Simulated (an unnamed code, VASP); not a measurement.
## One calculation of ZnSiP2, two programs

```
Zn P Si
1.0
    -2.63186    2.63186    5.12327
     2.63186   -2.63186    5.12327
     2.63186    2.63186   -5.12327
Zn P Si
2 4 2
Direct
  0.75000 0.25000 0.50000
  0.00000 0.00000 0.00000
  0.14230 0.62500 0.01730
  0.60770 0.12500 0.98270
  0.87500 0.85770 0.48270
  0.37500 0.39230 0.51730
  0.25000 0.75000 0.50000
  0.50000 0.50000 0.00000
```

Alike in both runs: task single point; functional LDA; k mesh 7 × 7 × 7; occupations fermi-dirac, width 0.05 eV; no spin polarisation.

```csv
,VASP,unnamed code
version,VASP 6.6.1,unnamed code
potentials or method,"VASP PAW LDA potentials, release 64 (Zn, P, Si)",unnamed-code PAW
plane-wave cutoff (eV),500,420
valence electrons in the cell,52,52
```

The unnamed code gave:

* gap on the k mesh at the Fermi level (eV): 1.07
* least direct gap on the mesh (eV): 1.07
* pressure (GPa): 3.3
* traceless stress, the component that is largest in VASP (GPa): 0.12
* rms of the force components (eV/Å): 0.155

Problem. Which values does VASP return?

Solution. gap on the k mesh at the Fermi level (eV): 1.07; least direct gap on the mesh (eV): 1.07; pressure (GPa): 3.5; traceless stress, the component that is largest in VASP (GPa): 0.11; rms of the force components (eV/Å): 0.141.

LDA's correlation is that of Perdew and Zunger in VASP and of Perdew and Wang (1992) in the unnamed code. Atom by atom the forces differ by 0.014 eV/Å (rms over components).

Noted on the unnamed code's run: odd divisions of the mesh miss points on the zone boundary, where band edges often lie, so the gap on the mesh can be too wide.

How long it took:

- unnamed code: 6.6 s of wall time on 4 threads of an Intel Xeon Platinum 8375C (Ice Lake), started by `dft run input.yaml --threads 4 --pin off --max-ram 11264MiB --backend cpu --events-out ev --progress --plain --runs-dir out`.

Each run was timed once on a shared host, so it is rough. A run may also have computed things that aren't shown. The unnamed code was a development build. These times show the scale of the cost.
